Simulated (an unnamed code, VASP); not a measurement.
# One calculation of Ti3SiN, two programs

```xyz
5
Lattice="3.9505 0.0000 0.0000 0.0000 3.9505 0.0000 0.0000 0.0000 3.9505" Properties=species:S:1:pos:R:3 pbc="T T T"
Ti    1.9752    0.0000    0.0000
Ti    0.0000    1.9752    0.0000
Ti    0.0000    0.0000    1.9752
Si    1.9752    1.9752    1.9752
N     0.0000    0.0000    0.0000
```

Change from the starting cell: species swapped into the LuRu3C type (Pm-3m, No. 221).

Alike in both runs: task relaxation of cell and atoms; functional PBE; k mesh 4 × 4 × 4; occupations gaussian, width 0.1 eV; collinear spin.

|  | VASP | unnamed code |
| --- | --- | --- |
| version | VASP 6.6.1 | unnamed code |
| potentials or method | VASP PAW PBE potentials, release 64 (Ti_sv, Si, N) | scalar-relativistic, plane waves, PAW |
| plane-wave cutoff (eV) | 600 | 420 |
| valence electrons in the cell | 45 | 45 |

The unnamed code gave:

* gap on the k mesh at the Fermi level, each at its own relaxed structure (eV): none
* net moment per atom (μB): 0.15
* size of the moment on the site where the two differ most (μB): 0.14
* relaxed volume (Å³/atom): 13.59
* relaxed length of the cell vector where the two differ most in proportion (Å): 4.080

Question: Estimate VASP's values.

Answer: gap on the k mesh at the Fermi level, each at its own relaxed structure (eV): none; net moment per atom (μB): 0.16; size of the moment on the site where the two differ most (μB): 0.20; relaxed volume (Å³/atom): 13.63; relaxed length of the cell vector where the two differ most in proportion (Å): 4.085.

Site moments also hang on the region over which each program counts them. A gap of «none» marks a metal or a gap that the smearing closes. The unnamed code's warnings: seeded moment not kept.

The k mesh is coarse, so the values compare programs but aren't converged.

How long it took:

|  | VASP | unnamed code |
| --- | --- | --- |
| wall time | not given | 46 s |
| run on | 1 core | 1 thread |
| processor | Intel Xeon Platinum 8488C (Sapphire Rapids) | Arm Neoverse V1 |
| launch command | `mpirun -np 1 vasp_std > vasp.out` | `dft run input.yaml --threads 1 --pin off --max-ram 2048MiB --backend cpu --events-out ev --progress --plain --runs-dir out` |

Each run was timed once on a shared host, so it is rough. The unnamed code's time covers its whole relaxation, of 6 steps. The unnamed code was a development build.
